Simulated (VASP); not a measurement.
# BaTiO3 (P4mm) in VASP: further runs

The runs below take BaTiO3 through single point, with PBE.

Everything below comes from runs of VASP 6.6.1. Logs are shortened: lines on timing, memory, paths and dates and some standing lists are left out, and cuts for length are marked.

## 1. The cell of the first run

It takes space group P4mm (No. 99, tetragonal). The conventional cell has a = 3.964 Å, b = 3.964 Å, c = 3.982 Å, α = 90.00°, β = 90.00°, γ = 90.00°. Within 3.6 Å of Ba (site symmetry 4mm) lie 12 O at 2.76 to 2.86 Å and 8 Ti at 3.42 to 3.46 Å. Within 2.5 Å of Ti (site symmetry 4mm) lie 6 O at 1.88 to 2.11 Å. Within 2.5 Å of O (site symmetry 4mm) lie 2 Ti at 1.88 to 2.11 Å. Within 2.6 Å of O (site symmetry 2mm) lie 2 Ti at 1.98 Å.

## 2. Single point, PBE

File INCAR:

```
SYSTEM = BaTiO3
PREC = Accurate
ENCUT = 600
EDIFF = 1E-6
ISMEAR = -1
SIGMA = 0.01
LREAL = .False.
LASPH = .True.
NELM = 120
ALGO = Normal
ISIF = 2
LWAVE = .False.
LCHARG = .True.
GGA = PE
LELF = .True.
LVHAR = .True.
NBANDS = 28
GGA_COMPAT = .False.
```

File KPOINTS:

```
Automatic mesh
0
Gamma
  5 5 5
  0 0 0
```

File POSCAR:

```
BaTiO3
1.0
    3.9639254218      0.0000000000      0.0000000000
    0.0000000000      3.9639254218      0.0000000000
    0.0000000000      0.0000000000      3.9819621843
Ba Ti O
1 1 3
Direct
    0.0000000000      0.0000000000      0.0000000000
    0.5000000000      0.5000000000      0.4900000000
    0.5000000000      0.5000000000      0.0190000000
    0.5000000000      0.0000000000      0.5170000000
    0.0000000000      0.5000000000      0.5170000000
```

Potentials or basis: VASP PAW PBE potentials, release 64 (Ba_sv, Ti_sv, O).

Launch:

```console
$ cat potpaw_PBE.64/Ba_sv/POTCAR potpaw_PBE.64/Ti_sv/POTCAR potpaw_PBE.64/O/POTCAR > POTCAR
$ mpirun -np 1 vasp_std > vasp.out
```

OUTCAR:

```text
SYSTEM = BaTiO3
   PREC = Accurate
   ENCUT = 600
   EDIFF = 1E-6
   ISMEAR = -1
   LREAL = .False.
   LASPH = .True.
   NELM = 120
   ISIF = 2
   GGA = PE

 ion  position               nearest neighbor table
   1  0.000  0.000  0.000-   4 2.76   5 2.76   5 2.76   4 2.76   3 2.80   3 2.80   3 2.80   3 2.80
                             4 2.86   5 2.86   5 2.86   4 2.86   2 3.42   2 3.42   2 3.42   2 3.42
   2  0.500  0.500  0.490-   3 1.88   4 1.98   5 1.98   4 1.98   5 1.98   3 2.11   1 3.42   1 3.42
                             1 3.42   1 3.42   1 3.46   1 3.46   1 3.46   1 3.46
   3  0.500  0.500  0.019-   2 1.88   2 2.11   1 2.80   1 2.80   1 2.80   1 2.80
   4  0.500  0.000  0.517-   2 1.98   2 1.98   1 2.76   1 2.76   1 2.86   1 2.86
   5  0.000  0.500  0.517-   2 1.98   2 1.98   1 2.76   1 2.76   1 2.86   1 2.86

  LATTYP: Found a simple tetragonal cell.
 ALAT       =     3.9639254218
 C/A-ratio  =     1.0045502275

  Lattice vectors:

 A1 = (   3.9639254218,   0.0000000000,   0.0000000000)
 A2 = (   0.0000000000,   3.9639254218,   0.0000000000)
 A3 = (   0.0000000000,   0.0000000000,   3.9819621843)

Analysis of symmetry for initial positions (statically):
=====================================================================
 Subroutine PRICEL returns:
 Original cell was already a primitive cell.

 Routine SETGRP: Setting up the symmetry group for a
 simple tetragonal supercell.

 Subroutine GETGRP returns: Found  8 space group operations
 (whereof  8 operations were pure point group operations)
 out of a pool of 16 trial point group operations.

The static configuration has the point symmetry C_4v.

Analysis of symmetry for dynamics (positions and initial velocities):
=====================================================================
 Subroutine PRICEL returns:
 Original cell was already a primitive cell.

 Routine SETGRP: Setting up the symmetry group for a
 simple tetragonal supercell.

 Subroutine GETGRP returns: Found  8 space group operations
 (whereof  8 operations were pure point group operations)
 out of a pool of 16 trial point group operations.

The dynamic configuration has the point symmetry C_4v.

 Subroutine INISYM returns: Found  8 space group operations
 (whereof  8 operations are pure point group operations),
 and found     1 'primitive' translations

----------------------------------------------------------------------------------------

                                     Primitive cell

  volume of cell :      62.5674
[... 89 lines left out ...]
   LREAL  =      F    real-space projection
   EDIFFG = 0.1E-04   stopping-criterion for IOM
   NSW    =      0    number of steps for IOM
   IBRION =     -1    ionic relax: 0-MD 1-quasi-New 2-CG
   NFREE  =      0    steps in history (QN), initial steepest desc. (CG)
   ISIF   =      2    stress and relaxation
   ISYM   =      2    0-nonsym 1-usesym 2-fastsym
   POTIM  = 0.5000    time-step for ionic-motion
   TEBEG  =    0.0;   TEEND  =   0.0 temperature during run
   PSTRESS=    0.0 pullay stress
   NELECT =      40.0000    total number of electrons
   NUPDOWN=      -1.0000    fix difference up-down
   EMIN   =  10.00;   EMAX   =-10.00  energy-range for DOS
   EFERMI =   0.00;   METHOD = LEGACY
   ISMEAR =    -1;   SIGMA  =   0.01  broadening in eV -4-tet -1-fermi 0-gaus
   EFERMI_NEDOS =   21; number of points for ismear=-14 and -15
   IALGO  =     38    algorithm
   IMIX   =      4    mixing-type and parameters
     AMIX     =   0.40;   BMIX     =  1.00
     AMIX_MAG =   1.60;   BMIX_MAG =  1.00
  volume/ion in A,a.u.               =      12.51        84.45
  Fermi-wavevector in a.u.,A,eV,Ry     =   1.410302  2.665084 27.061333  1.988952
  Thomas-Fermi vector in A             =   2.532270
   LORBIT       =      0    0 simple, 1 ext, 2 COOP (PROOUT), +10 PAW based schemes
   GGA     = PE    functional components
   LHFCALC =     F    Hartree Fock is set to
   AEXX    =    0.0000 exact exchange contribution
   IVDW    =     0    specifies the selected vdW correction
   LEPSILON=     F    determine dielectric tensor
   LRPA    =     F    only Hartree local field effects (RPA)
 non-spin polarized calculation
  energy-cutoff  :      600.00
  volume of cell :       62.57
 maximum number of plane-waves:      2103
 NGX is ok and might be reduce to    32

 number of electron      39.9999987 magnetization

 Free energy of the ion-electron system (eV)
  ---------------------------------------------------
  ext. energy  EPLUGINS =         0.00000000
  ---------------------------------------------------
  free energy    TOTEN  =       -39.91402354 eV

  energy without entropy =      -39.91402354  energy(sigma->0) =      -39.91402354

 E-fermi :   4.3025     XC(G=0): -11.3850

 val. band max:        3.8915398277   @ k =   0.4000   0.4000   0.4000
 cond. band min:       5.8815610297   @ k =   0.0000   0.0000   0.0000
 fundamental gap:      1.9900212019
 Fermi energy:         4.3025392547

 k-point     1 :       0.0000    0.0000    0.0000
  band No.  band energies     occupation
      1     -52.4318      2.00000
      2     -28.6908      2.00000
      3     -28.6580      2.00000
      4     -28.6580      2.00000
      5     -20.7421      2.00000
      6     -12.9257      2.00000
[... 547 lines left out ...]
     27      11.7921      0.00000
     28      11.9756      0.00000

------------------------ aborting loop because EDIFF is reached ----------------------------------------

  FORCE on cell =-STRESS in cart. coord.  units (eV):
  Direction    XX          YY          ZZ          XY          YZ          ZX
  --------------------------------------------------------------------------------------
  -------------------------------------------------------------------------------------
  Total        3.4426826      3.4426826      3.8560491      0.0000000      0.0000000      0.0000000
  in kB       88.1575456     88.1575456     98.7427142      0.0000000      0.0000000      0.0000000
  external PRESSURE =      91.6859351 kB  Pullay stress =       0.0000000 kB

 VOLUME and BASIS-vectors are now :
 -----------------------------------------------------------------------------
  energy-cutoff  :      600.00
  volume of cell :       62.57
      direct lattice vectors                 reciprocal lattice vectors
     3.963925422  0.000000000  0.000000000     0.252275180  0.000000000  0.000000000
     0.000000000  3.963925422  0.000000000     0.000000000  0.252275180  0.000000000
     0.000000000  0.000000000  3.981962184     0.000000000  0.000000000  0.251132470

 POSITION                                       TOTAL-FORCE (eV/Angst)
 -----------------------------------------------------------------------------------
      0.00000      0.00000      0.00000         0.000000      0.000000      0.102032
      1.98196      1.98196      1.95116         0.000000      0.000000     -0.005370
      1.98196      1.98196      0.07566         0.000000     -0.000000      0.110699
      1.98196      0.00000      2.05867         0.000000      0.000000     -0.103681
      0.00000      1.98196      2.05867         0.000000      0.000000     -0.103681
 -----------------------------------------------------------------------------------
    total drift:                                0.000000     -0.000000      0.000385

  FREE ENERGIE OF THE ION-ELECTRON SYSTEM (eV)
  ---------------------------------------------------
  free  energy   TOTEN  =       -39.9140235360 eV

  energy  without entropy=      -39.9140235360  energy(sigma->0) =      -39.91402354
```

Run time: 49 s. Hardware: 1 thread of Intel Xeon 8481C, shared host; peak memory 0.2 GiB.

What came out:

```yaml
Free_energy: -39.9140 eV
Pressure: 9.2 GPa
Largest_force: 0.111 eV/Å
Band_gap_on_the_k_mesh: 1.99 eV (least direct gap 2.10 eV)
```

Forces on the atoms (eV/Å):
```
Ba   0.000  0.000  0.102
Ti   0.000  0.000 -0.005
O    0.000  0.000  0.111
O    0.000  0.000 -0.104
O    0.000  0.000 -0.104
```

Levels at points of the mesh, in eV from the valence-band top:
```tsv
k point	band 17	band 18	band 19	band 20	band 21	band 22	band 23	band 24
(0.00, 0.00, 0.00)	-1.01	-0.12	-0.11	-0.11	1.99	2.21	2.21	4.32
```

Caveat: the cell stands under pressure; spin-orbit coupling is left out, which moves the levels of the heavy elements.

## 3. Single point, PBE

This run uses another cell than the first one, of 12.17 Å³/atom.

File INCAR:

```
PREC = Accurate ; ENCUT = 600
EDIFF = 1E-6 ; ISMEAR = -1
SIGMA = 0.01 ; LREAL = F
LASPH = T ; NELM = 120
ALGO = Normal ; ISIF = 2
LWAVE = F ; LCHARG = F
GGA = PE ; NBANDS = 28
GGA_COMPAT = F
```

File KPOINTS:

```
regular mesh
0
Gamma
  5 5 5
```

Changes to POSCAR since step 2:

```diff
@@ -2,5 +2,5 @@
 1.0
-    3.9639254218      0.0000000000      0.0000000000
-    0.0000000000      3.9639254218      0.0000000000
-    0.0000000000      0.0000000000      3.9819621843
+    3.9273894682      0.0000000000      0.0000000000
+    0.0000000000      3.9273894682      0.0000000000
+    0.0000000000      0.0000000000      3.9452599838
 Ba Ti O
```

Potentials or basis: VASP PAW PBE potentials, release 64 (Ba_sv, Ti_sv, O).

Launch:

```console
$ cat potpaw_PBE.64/Ba_sv/POTCAR potpaw_PBE.64/Ti_sv/POTCAR potpaw_PBE.64/O/POTCAR > POTCAR
$ mpirun -np 1 vasp_std > vasp.out
```

Run time: 32 s. Hardware: 1 thread of Intel Xeon 8481C, shared host; peak memory 0.2 GiB.

Results (log left out):

```yaml
Free_energy: -39.7814 eV
Pressure: 15.1 GPa
Largest_force: 0.134 eV/Å
Band_gap_on_the_k_mesh: 2.05 eV (least direct gap 2.13 eV)
```

Forces on the atoms (eV/Å):
```
Ba   0.000  0.000  0.133
Ti   0.000  0.000  0.134
O    0.000  0.000 -0.078
O    0.000  0.000 -0.094
O    0.000  0.000 -0.094
```

Stress tensor (GPa, compression positive):
```
14.72  0.00  0.00
 0.00 14.72  0.00
 0.00  0.00 15.91
```

Levels at points of the mesh, in eV from the valence-band top:
```tsv
k point	band 16	band 17	band 18	band 19	band 20	band 21	band 22	band 23	band 24	band 25
(0.00, 0.00, 0.00)	-1.15	-1.06	-0.08	-0.08	-0.08	2.05	2.28	2.28	4.52	4.61
```

Caveat: the cell stands under pressure; spin-orbit coupling is left out, which moves the levels of the heavy elements.

[end of part 1 of 2]
